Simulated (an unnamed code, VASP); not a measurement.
**One calculation of Zr2Br, two programs**

File INCAR:

```
SYSTEM = Zr2Br
ALGO     = Normal         ! electronic algorithm
EDIFF    = 1E-7           ! SCF threshold, eV
EDIFFG   = -0.04          ! ionic threshold
ENCUT    = 600            ! plane-wave cutoff, eV
GGA      = PE             ! functional
IBRION   = 2              ! ionic algorithm
ISIF     = 3              ! what is computed and relaxed
ISMEAR   = 0              ! smearing method
LASPH    = .TRUE.         ! aspherical terms in the spheres
LCHARG   = .FALSE.        ! write CHGCAR
LREAL    = .FALSE.        ! projectors in reciprocal space
LWAVE    = .FALSE.        ! write WAVECAR
NELM     = 100            ! most SCF steps
NSW      = 90             ! ionic steps
PREC     = Accurate       ! precision mode
SIGMA    = 0.1            ! smearing width, eV
```

File KPOINTS:

```
k-points
0
G
  6 6 6
  0 0 0
```

POSCAR

```
Zr2Br
1.0
    4.7063559800      0.0000000000      0.0000000000
   -2.3531779900      4.0758238300      0.0000000000
    0.0000000000      0.0000000000      3.1590535600
Zr Br
2 1
Direct
    0.3333333300      0.6666666700      0.5000000000
    0.6666666700      0.3333333300      0.5000000000
    0.0000000000      0.0000000000      0.0000000000
```

Input for the unnamed code:

```yaml
crystal:
  lattice:
    - [4.70635598, 0.0, 0.0]
    - [-2.35317799, 4.07582383, 0.0]
    - [0.0, 0.0, 3.15905356]
  atoms:
    - { symbol: Zr, position: [0.33333333, 0.66666667, 0.5] }
    - { symbol: Zr, position: [0.66666667, 0.33333333, 0.5] }
    - { symbol: Br, position: [0.0, 0.0, 0.0] }
basis:
  ecutwfc: 420
kpoints:
  mp_grid: { grid: [6, 6, 6] }
hamiltonian:
  xc: pbe
scf:
  occupations: { method: gaussian, width: 0.1 }
  lower_state_search: "off"
output:
  forces: true
  stress: true
  eigenvalues: true
relax:
  adjacent_minimum: "off"
  f_tol: 0.04
  max_steps: 70
  cell: { stress_tol: 0.4 }
```

Change from the starting cell: species swapped into the CeHg2 type (P6/mmm, No. 191).

Alike in both runs: task relaxation of cell and atoms; functional PBE; k mesh 6 × 6 × 6; occupations gaussian, width 0.1 eV; no spin polarisation.

|  | VASP | unnamed code |
| --- | --- | --- |
| version | VASP 6.6.1 | unnamed code |
| potentials or method | VASP PAW PBE potentials, release 64 (Zr_sv, Br), cutoff 600 eV | scalar-relativistic, plane waves, PAW |
| valence electrons in the cell | 31 | 31 |

```csv
,VASP,unnamed code,unnamed code less VASP
"gap on the k mesh at the Fermi level, each at its own relaxed structure (eV)",none,none,-
relaxed volume (Å³/atom),23.24,23.23,-0.012
relaxed length of the cell vector where the two differ most in proportion (Å),3.129,3.125,-0.0049
```

A gap of «none» marks a metal or a gap that the smearing closes.

Noted on VASP's run: the volume moved by over 15 %.

Time and hardware:

|  | unnamed code | VASP |
| --- | --- | --- |
| wall time | 16 s | not given |
| run on | 1 thread | 1 core |
| processor | Arm Neoverse V1 | Intel Xeon 8259CL |
| launch command | `dft run input.yaml --threads 1 --pin off --max-ram 2560MiB --backend cpu --events-out ev --progress --plain --runs-dir out` | `mpirun -np 1 vasp_std > vasp.out` |

Each time is that of a single run on a host shared with other jobs, which can slow it. The unnamed code's time covers its whole relaxation, of 6 steps. The unnamed code was a development build.
